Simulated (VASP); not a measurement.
# SnSe2 (P-3m1) in VASP: settings compared

The runs below take SnSe2 through single point, relaxation of cell and atoms, with revPBE, r2SCAN+D3(BJ).

Program: VASP 6.6.1. These are calculated values, not measurements. Logs are shortened: lines on timing, memory, paths and dates and some standing lists are left out, and cuts for length are marked.

## (1) The cell of the first run

It takes space group P-3m1 (No. 164, trigonal). The conventional cell has a = 3.902 Å, b = 3.902 Å, c = 8.911 Å, α = 90.00°, β = 90.00°, γ = 120.00°. Sn (site symmetry -3m) has 6 Se at 2.76 Å within 3.6 Å. Se (site symmetry 3m) has 3 Sn at 2.76 Å within 3.6 Å.

## (2) Single point, revPBE

File INCAR:

```
SYSTEM = SnSe2
  ALGO = Normal
  EDIFF = 1E-7
  ENCUT = 520
  GGA = RE
  ISIF = 2
  ISMEAR = -1
  LASPH = .True.
  LCHARG = .False.
  LREAL = .False.
  LWAVE = .False.
  NBANDS = 20
  NELM = 80
  PREC = Accurate
  SIGMA = 0.05
```

File KPOINTS:

```
k-points
0
Gamma
  8 8 5
  0 0 0
```

File POSCAR:

```
SnSe2
1.0
    3.9023945830      0.0000000000      0.0000000000
   -1.9511972915      3.3795728445      0.0000000000
    0.0000000000      0.0000000000      8.9110909454
Sn Se
1 2
Direct
    0.0000000000      0.0000000000      0.0000000000
    0.6666666667      0.3333333333      0.8209180724
    0.3333333333      0.6666666667      0.1790819276
```

Potentials or basis: VASP PAW PBE potentials, release 64 (Sn_d, Se).

Command:

```sh
$ cat potpaw_PBE.64/Sn_d/POTCAR potpaw_PBE.64/Se/POTCAR > POTCAR
$ mpirun -np 1 vasp_std > vasp.out
```

OUTCAR:

```text
SYSTEM = SnSe2
   EDIFF = 1E-7
   ENCUT = 520
   GGA = RE
   ISIF = 2
   ISMEAR = -1
   LASPH = .True.
   LREAL = .False.
   NELM = 80
   PREC = Accurate

 ion  position               nearest neighbor table
   1  0.000  0.000  0.000-   2 2.76   3 2.76   2 2.76   3 2.76   2 2.76   3 2.76
   2  0.667  0.333  0.821-   1 2.76   1 2.76   1 2.76
   3  0.333  0.667  0.179-   1 2.76   1 2.76   1 2.76

  LATTYP: Found a hexagonal cell.
 ALAT       =     3.9023945830
 C/A-ratio  =     2.2834930594

  Lattice vectors:

 A1 = (   3.9023945830,   0.0000000000,   0.0000000000)
 A2 = (  -1.9511972915,   3.3795728445,   0.0000000000)
 A3 = (   0.0000000000,   0.0000000000,   8.9110909454)

Analysis of symmetry for initial positions (statically):
=====================================================================
 Subroutine PRICEL returns:
 Original cell was already a primitive cell.

 Routine SETGRP: Setting up the symmetry group for a
 hexagonal supercell.

 Subroutine GETGRP returns: Found 12 space group operations
 (whereof 12 operations were pure point group operations)
 out of a pool of 24 trial point group operations.

The static configuration has the point symmetry D_3d.

Analysis of symmetry for dynamics (positions and initial velocities):
=====================================================================
 Subroutine PRICEL returns:
 Original cell was already a primitive cell.

 Routine SETGRP: Setting up the symmetry group for a
 hexagonal supercell.

 Subroutine GETGRP returns: Found 12 space group operations
 (whereof 12 operations were pure point group operations)
 out of a pool of 24 trial point group operations.

The dynamic configuration has the point symmetry D_3d.

 Subroutine INISYM returns: Found 12 space group operations
 (whereof 12 operations are pure point group operations),
 and found     1 'primitive' translations

----------------------------------------------------------------------------------------

                                     Primitive cell

  volume of cell :     117.5233

  direct lattice vectors                    reciprocal lattice vectors
     3.902394583  0.000000000  0.000000000     0.256252918  0.147947691  0.000000000
    -1.951197291  3.379572845  0.000000000     0.000000000  0.295895383  0.000000000
[... 81 lines left out ...]
   ISPIN  =      1    spin polarized calculation?
   LNONCOLLINEAR =      F non collinear calculations
   LSORBIT =      F    spin-orbit coupling
   LASPH  =      T    aspherical Exc in radial PAW
   ENCUT  =  520.0 eV  38.22 Ry    6.18 a.u.   7.26  7.26 16.57*2*pi/ulx,y,z
   NELM   =     80;   NELMIN=  2; NELMDL= -5     # of ELM steps
   EDIFF  = 0.1E-06   stopping-criterion for ELM
   LREAL  =      F    real-space projection
   EDIFFG = 0.1E-05   stopping-criterion for IOM
   NSW    =      0    number of steps for IOM
   IBRION =     -1    ionic relax: 0-MD 1-quasi-New 2-CG
   NFREE  =      0    steps in history (QN), initial steepest desc. (CG)
   ISIF   =      2    stress and relaxation
   ISYM   =      2    0-nonsym 1-usesym 2-fastsym
   POTIM  = 0.5000    time-step for ionic-motion
   TEBEG  =    0.0;   TEEND  =   0.0 temperature during run
   PSTRESS=    0.0 pullay stress
   NELECT =      26.0000    total number of electrons
   NUPDOWN=      -1.0000    fix difference up-down
   EMIN   =  10.00;   EMAX   =-10.00  energy-range for DOS
   EFERMI =   0.00;   METHOD = LEGACY
   ISMEAR =    -1;   SIGMA  =   0.05  broadening in eV -4-tet -1-fermi 0-gaus
   EFERMI_NEDOS =   21; number of points for ismear=-14 and -15
   IALGO  =     38    algorithm
   IMIX   =      4    mixing-type and parameters
     AMIX     =   0.40;   BMIX     =  1.00
     AMIX_MAG =   1.60;   BMIX_MAG =  1.00
  volume/ion in A,a.u.               =      39.17       264.36
  Fermi-wavevector in a.u.,A,eV,Ry     =   0.990128  1.871071 13.338517  0.980353
  Thomas-Fermi vector in A             =   2.121776
   LORBIT       =      0    0 simple, 1 ext, 2 COOP (PROOUT), +10 PAW based schemes
   GGA     = RE    functional components
   LHFCALC =     F    Hartree Fock is set to
   AEXX    =    0.0000 exact exchange contribution
   IVDW    =     0    specifies the selected vdW correction
   LEPSILON=     F    determine dielectric tensor
   LRPA    =     F    only Hartree local field effects (RPA)
 non-spin polarized calculation
  energy-cutoff  :      520.00
  volume of cell :      117.52
 maximum number of plane-waves:      3183
 NGX is ok and might be reduce to    30

 number of electron      26.0000004 magnetization

 Free energy of the ion-electron system (eV)
  ---------------------------------------------------
  ext. energy  EPLUGINS =         0.00000000
  ---------------------------------------------------
  free energy    TOTEN  =       -11.08012267 eV

  energy without entropy =      -11.08009043  energy(sigma->0) =      -11.08010655

 E-fermi :   1.0598     XC(G=0):  -6.9682

 val. band max:        0.6169276503   @ k =   0.1250  -0.0000   0.2000
 cond. band min:       1.4498793543   @ k =   0.5000  -0.0000   0.4000
 fundamental gap:      0.8329517040
 Fermi energy:         1.0597747074

 k-point     1 :       0.0000    0.0000    0.0000
  band No.  band energies     occupation
      1     -20.5007      2.00000
      2     -20.5007      2.00000
      3     -20.4747      2.00000
      4     -20.4653      2.00000
      5     -20.4653      2.00000
      6     -12.5400      2.00000
[... 541 lines left out ...]
     19       8.2394      0.00000
     20       8.7645      0.00000

 [... further k-points ...]

------------------------ aborting loop because EDIFF is reached ----------------------------------------

  FORCE on cell =-STRESS in cart. coord.  units (eV):
  Direction    XX          YY          ZZ          XY          YZ          ZX
  --------------------------------------------------------------------------------------
  -------------------------------------------------------------------------------------
  Total        0.0159001      0.0159001      0.0340891      0.0000000      0.0000000      0.0000000
  in kB        0.2167644      0.2167644      0.4647317      0.0000000      0.0000000      0.0000000
  external PRESSURE =       0.2994202 kB  Pullay stress =       0.0000000 kB

 VOLUME and BASIS-vectors are now :
 -----------------------------------------------------------------------------
  energy-cutoff  :      520.00
  volume of cell :      117.52
      direct lattice vectors                 reciprocal lattice vectors
     3.902394583  0.000000000  0.000000000     0.256252918  0.147947691  0.000000000
    -1.951197291  3.379572845  0.000000000     0.000000000  0.295895383  0.000000000
     0.000000000  0.000000000  8.911090945     0.000000000  0.000000000  0.112219705

 POSITION                                       TOTAL-FORCE (eV/Angst)
 -----------------------------------------------------------------------------------
      0.00000      0.00000      0.00000        -0.000000      0.000000      0.000000
      1.95120      1.12652      7.31528        -0.000000      0.000000     -0.011311
     -0.00000      2.25305      1.59582         0.000000     -0.000000      0.011311
 -----------------------------------------------------------------------------------
    total drift:                                0.000000      0.000000     -0.000000

  FREE ENERGIE OF THE ION-ELECTRON SYSTEM (eV)
  ---------------------------------------------------
  free  energy   TOTEN  =       -11.0801226701 eV

  energy  without entropy=      -11.0800904266  energy(sigma->0) =      -11.08010655
```

OSZICAR:

```text
N       E                     dE             d eps       ncg     rms          rms(c)
DAV:   1     0.202609009156E+03    0.20261E+03   -0.11817E+04  1612   0.130E+03
DAV:   2     0.125956908546E+02   -0.19001E+03   -0.18275E+03  1860   0.327E+02
DAV:   3    -0.105028136313E+02   -0.23099E+02   -0.22780E+02  2012   0.111E+02
DAV:   4    -0.113203126396E+02   -0.81750E+00   -0.81638E+00  1908   0.233E+01
DAV:   5    -0.113448427621E+02   -0.24530E-01   -0.24529E-01  2304   0.394E+00    0.470E+00
DAV:   6    -0.110877749243E+02    0.25707E+00   -0.57937E-01  2412   0.736E+00    0.305E+00
DAV:   7    -0.110791400407E+02    0.86349E-02   -0.17035E-01  1848   0.251E+00    0.941E-01
DAV:   8    -0.110796018861E+02   -0.46185E-03   -0.15979E-02  1964   0.115E+00    0.261E-01
DAV:   9    -0.110802235336E+02   -0.62165E-03   -0.21719E-03  1820   0.358E-01    0.908E-02
DAV:  10    -0.110801780114E+02    0.45522E-04   -0.17475E-04  2024   0.961E-02    0.318E-02
DAV:  11    -0.110801394980E+02    0.38513E-04   -0.14861E-04  1756   0.678E-02    0.140E-02
DAV:  12    -0.110801356320E+02    0.38660E-05   -0.74947E-06  2112   0.166E-02    0.107E-02
DAV:  13    -0.110801229143E+02    0.12718E-04   -0.91829E-06  1716   0.170E-02    0.397E-03
DAV:  14    -0.110801226204E+02    0.29394E-06   -0.27890E-07  1800   0.353E-03    0.170E-03
DAV:  15    -0.110801226701E+02   -0.49653E-07   -0.95252E-08  1404   0.213E-03
   1 F= -.11080123E+02 E0= -.11080107E+02  d E =-.322435E-04
```

Run time: 43 s. Hardware: 1 thread of Intel Xeon 6975P-C (Granite Rapids), shared host; peak memory 0.28 GiB.

What came out:

| Property | Result |
| --- | --- |
| Free energy | -11.0801 eV |
| Pressure | 0.0 GPa |
| Largest force | 0.011 eV/Å |
| Band gap on the k mesh | 0.83 eV (least direct gap 1.12 eV) |

Forces in eV/Å, atoms in the order of the input:
```
Sn   0.000  0.000  0.000
Se   0.000  0.000 -0.011
Se   0.000  0.000  0.011
```

Caveat: the PAW data sets were made with another functional, which shifts forces and pressure a little; spin-orbit coupling is left out, which moves the levels of the heavy elements.

## (3) Single point, r2SCAN+D3(BJ)

This run uses another cell than the first one, of 26.29 Å³/atom.

File POSCAR:

```
SnSe2
1.0
    3.8252648286      0.0000000000      0.0000000000
   -1.9126324143      3.3127765178      0.0000000000
    0.0000000000      0.0000000000      6.2229857368
Sn Se
1 2
Direct
    0.0000000000      0.0000000000      0.0000000000
    0.6666666667      0.3333333333      0.7472290807
    0.3333333333      0.6666666667      0.2527709193
```

File INCAR.step1:

```
SYSTEM = SnSe2
PREC = Accurate
ENCUT = 520
ISMEAR = -1
SIGMA = 0.05
LREAL = .False.
LASPH = .True.
NELM = 80
NBANDS = 20
GGA = PE
ALGO = Normal
EDIFF = 1E-4
LWAVE = .True.
LCHARG = .False.
```

File INCAR.step2:

```
SYSTEM = SnSe2
PREC = Accurate
ENCUT = 520
EDIFF = 1E-6
ISMEAR = -1
SIGMA = 0.05
LREAL = .False.
LASPH = .True.
NELM = 80
ALGO = Normal
ISIF = 2
LWAVE = .False.
LCHARG = .False.
METAGGA = R2SCAN
LMIXTAU = .True.
IVDW = 12
VDW_S6 = 1.0
VDW_S8 = 0.78981345
VDW_A1 = 0.49484001
VDW_A2 = 5.73083694
NBANDS = 20
ISTART = 1
```

File KPOINTS:

```
regular mesh
0
Gamma
  8 8 5
  0 0 0
```

Potentials or basis: VASP PAW PBE potentials, release 64 (Sn_d, Se).

Command:

```sh
$ cat potpaw_PBE.64/Sn_d/POTCAR potpaw_PBE.64/Se/POTCAR > POTCAR
$ cp INCAR.step1 INCAR
$ mpirun -np 1 vasp_std > vasp.out
$ cp INCAR.step2 INCAR
$ mpirun -np 1 vasp_std > vasp.out
```

Wall time 90 s (1 thread of Intel Xeon 6975P-C (Granite Rapids), shared host); peak memory 0.23 GiB.

It converged, with:

- Free energy: -55.1216 eV
- Pressure: 0.1 GPa
- Largest force: 0.016 eV/Å
- Band gap on the k mesh: 1.01 eV (least direct gap 1.54 eV)
- Dispersion energy per atom: -0.166 eV

Forces in eV/Å, atoms in the order of the input:
```
Sn   0.000  0.000  0.000
Se   0.000  0.000 -0.016
Se   0.000  0.000  0.016
```

Levels at points of the mesh, in eV from the valence-band top:
```tsv
k point	band 10	band 11	band 12	band 13	band 14	band 15	band 16	band 17
(0.00, 0.00, 0.00)	-0.56	-0.28	-0.28	-0.07	1.47	3.60	5.09	5.09
(0.50, 0.00, 0.00)	-2.90	-2.52	-1.19	-0.25	1.44	4.30	5.82	5.89
```

Caveat: the PAW data sets were made with another functional, which shifts forces and pressure a little; spin-orbit coupling is left out, which moves the levels of the heavy elements. A k mesh can miss the band edges.

## (4) Relaxation of cell and atoms, revPBE

This run uses another cell than the first one, of 25.73 Å³/atom.

File INCAR:

```
  PREC = Accurate
  ENCUT = 600
  EDIFF = 1E-6
  ISMEAR = -1
  SIGMA = 0.05
  LREAL = False
  LASPH = True
  NELM = 80
  ALGO = Normal
  ISIF = 3
  LWAVE = False
  LCHARG = False
  GGA = RE
  IBRION = 2
  NSW = 60
  EDIFFG = -0.01
```

File KPOINTS:

```
regular mesh
0
Gamma
  8 8 5
```

File POSCAR:

```
SnSe2
1.0
    3.8110000000      0.0000000000      0.0000000000
   -1.9055000000      3.3004228138      0.0000000000
    0.0000000000      0.0000000000      6.1360000000
Sn Se
1 2
Direct
    0.0000000000      0.0000000000      0.0000000000
    0.6666666667      0.3333333333      0.7510000000
    0.3333333333      0.6666666667      0.2490000000
```

Potentials or basis: VASP PAW PBE potentials, release 64 (Sn_d, Se).

Command:

```sh
$ cat potpaw_PBE.64/Sn_d/POTCAR potpaw_PBE.64/Se/POTCAR > POTCAR
$ mpirun -np 1 vasp_std > vasp.out
```

OUTCAR:

```text
PREC = Accurate
   ENCUT = 600
   EDIFF = 1E-6
   ISMEAR = -1
   LREAL = False
   LASPH = True
   NELM = 80
   ISIF = 3
   GGA = RE
   IBRION = 2
   NSW = 60
   EDIFFG = -0.01

 ion  position               nearest neighbor table
   1  0.000  0.000  0.000-   2 2.68   3 2.68   3 2.68   2 2.68   2 2.68   3 2.68
   2  0.667  0.333  0.751-   1 2.68   1 2.68   1 2.68
   3  0.333  0.667  0.249-   1 2.68   1 2.68   1 2.68

  LATTYP: Found a hexagonal cell.
 ALAT       =     3.8110000000
 C/A-ratio  =     1.6100760955

  Lattice vectors:

 A1 = (   3.8110000000,   0.0000000000,   0.0000000000)
 A2 = (  -1.9055000000,   3.3004228138,   0.0000000000)
 A3 = (   0.0000000000,   0.0000000000,   6.1360000000)

Analysis of symmetry for initial positions (statically):
=====================================================================
 Subroutine PRICEL returns:
 Original cell was already a primitive cell.

 Routine SETGRP: Setting up the symmetry group for a
 hexagonal supercell.

 Subroutine GETGRP returns: Found 12 space group operations
 (whereof 12 operations were pure point group operations)
 out of a pool of 24 trial point group operations.

The static configuration has the point symmetry D_3d.

Analysis of symmetry for dynamics (positions and initial velocities):
=====================================================================
 Subroutine PRICEL returns:
 Original cell was already a primitive cell.

 Routine SETGRP: Setting up the symmetry group for a
[... 157 lines left out ...]

 E-fermi :   4.6900     XC(G=0):  -9.3245

 val. band max:        4.2438842146   @ k =   0.1250   0.0000   0.0000
 cond. band min:       5.1051656766   @ k =   0.5000   0.0000   0.4000
 fundamental gap:      0.8612814620
 Fermi energy:         4.6899698095

 k-point     1 :       0.0000    0.0000    0.0000
  band No.  band energies     occupation
      1     -17.0592      2.00000
      2     -17.0592      2.00000
      3     -17.0232      2.00000
      4     -17.0076      2.00000
      5     -17.0076      2.00000
      6      -9.7288      2.00000
[... 575 lines left out ...]
  FREE ENERGIE OF THE ION-ELECTRON SYSTEM (eV)
  ---------------------------------------------------
  free  energy   TOTEN  =       -10.9842363079 eV

  energy  without entropy=      -10.9841645402  energy(sigma->0) =      -10.98420042

[... ionic steps 4 to 42 ...]

--------------------------------------- Ionic step       43  -------------------------------------------

 number of electron      26.0000019 magnetization

------------------------ aborting loop because EDIFF is reached ----------------------------------------
[... 69 lines left out ...]
--------------------------------------- Ionic step       45  -------------------------------------------

 number of electron      26.0000017 magnetization

 Free energy of the ion-electron system (eV)
  ---------------------------------------------------
  ext. energy  EPLUGINS =         0.00000000
  ---------------------------------------------------
  free energy    TOTEN  =       -11.07290040 eV

  energy without entropy =      -11.07286862  energy(sigma->0) =      -11.07288451

 E-fermi :   1.5364     XC(G=0):  -7.3324

 val. band max:        1.0939350732   @ k =   0.1250   0.0000   0.2000
 cond. band min:       1.9201477069   @ k =   0.5000   0.0000   0.4000
 fundamental gap:      0.8262126337
 Fermi energy:         1.5364276940

 k-point     1 :       0.0000    0.0000    0.0000
  band No.  band energies     occupation
      1     -20.0200      2.00000
      2     -20.0200      2.00000
      3     -19.9939      2.00000
      4     -19.9849      2.00000
      5     -19.9849      2.00000
      6     -12.0581      2.00000
[... 501 lines left out ...]
  FREE ENERGIE OF THE ION-ELECTRON SYSTEM (eV)
  ---------------------------------------------------
  free  energy   TOTEN  =       -11.0729003986 eV

  energy  without entropy=      -11.0728686179  energy(sigma->0) =      -11.07288451

 reached required accuracy - stopping structural energy minimisation
```

CONTCAR:

```text
SnSe2
   1.00000000000000
     3.9045209633373270    0.0000000000000002   -0.0000000000000000
    -1.9522604816686635    3.3814143438348743   -0.0000000000000006
    -0.0000000000000000   -0.0000000000000018    8.3050945271862933
  Sn              Se
     1     2
Direct
     0.0000000000000000    0.0000000000000000    0.0000000000000000
     0.6666666667000030    0.3333333332999970    0.8079618236449556
     0.3333333332999970    0.6666666667000030    0.1920381763550445

  0.00000000E+00  0.00000000E+00  0.00000000E+00
  0.00000000E+00  0.00000000E+00  0.00000000E+00
  0.00000000E+00  0.00000000E+00  0.00000000E+00
```

It took 14 min on 1 thread of Intel Xeon 6975P-C (Granite Rapids), shared host; peak memory 0.26 GiB.

Results:

```yaml
Free_energy: -11.0729 eV
Relaxed_volume: 36.55 Å³/atom
Relaxed_cell: a = 3.905 Å, b = 3.905 Å, c = 8.305 Å, α = 90.00°, β = 90.00°, γ = 120.00°
Space_group_after_relaxing_to_0.1_Å: P-3m1 (No. 164)
Energy_gained_by_relaxing: 82.8 meV/atom
Ionic_steps: 45
Pressure_after_relaxing: 0.0 GPa
Largest_force_after_relaxing: 0.010 eV/Å
Band_gap_on_the_k_mesh: 0.83 eV (least direct gap 1.12 eV)
```

Forces on the atoms (eV/Å):
```
Sn   0.000  0.000  0.000
Se   0.000  0.000 -0.010
Se   0.000  0.000  0.010
```

Step by step:
```csv
step,energy change (eV),largest force (eV/Å),pressure (GPa),volume (Å³)
1,0.0000,0.8327,6.96,77.18
3,-0.1598,0.2007,0.11,84.29
5,-0.1643,0.1738,0.20,84.54
7,-0.1963,0.0719,0.17,88.13
9,-0.2009,0.6260,1.75,102.49
11,-0.2069,0.5848,1.55,103.68
13,-0.2248,0.4212,0.78,109.07
15,-0.2309,0.2016,-0.21,118.85
17,-0.2414,0.1228,-0.09,117.94
19,-0.2459,0.0262,0.04,116.88
21,-0.2459,0.0094,0.00,116.95
23,-0.2459,0.0063,-0.02,116.97
25,-0.2460,0.0119,-0.06,116.86
27,-0.2461,0.0199,-0.04,116.68
29,-0.2462,0.0553,0.11,115.85
31,-0.2462,0.0458,0.08,116.03
33,-0.2464,0.0454,0.08,115.68
35,-0.2469,0.0451,0.14,114.26
37,-0.2475,0.0373,0.19,112.24
39,-0.2479,0.0549,-0.15,110.95
41,-0.2481,0.0243,-0.06,111.19
43,-0.2484,0.0054,-0.09,109.69
45,-0.2485,0.0099,-0.01,109.65
```

Final structure:
```xyz
3
Lattice="3.9045 0.0000 0.0000 -1.9523 3.3814 0.0000 0.0000 0.0000 8.3051" Properties=species:S:1:pos:R:3 pbc="T T T"
Sn    0.0000    0.0000    0.0000
Se    1.9523    1.1271    6.7102
Se    0.0000    2.2543    1.5949
```

Caveat: the volume moved by over 15 % at a fixed basis, so the end points are rough; the PAW data sets were made with another functional, which shifts forces and pressure a little; spin-orbit coupling is left out, which moves the levels of the heavy elements; this functional lacks dispersion, which binds layers or chains, so the pressure and a relaxed spacing across them are unreliable.

(Part 1 of 2 ends here.)
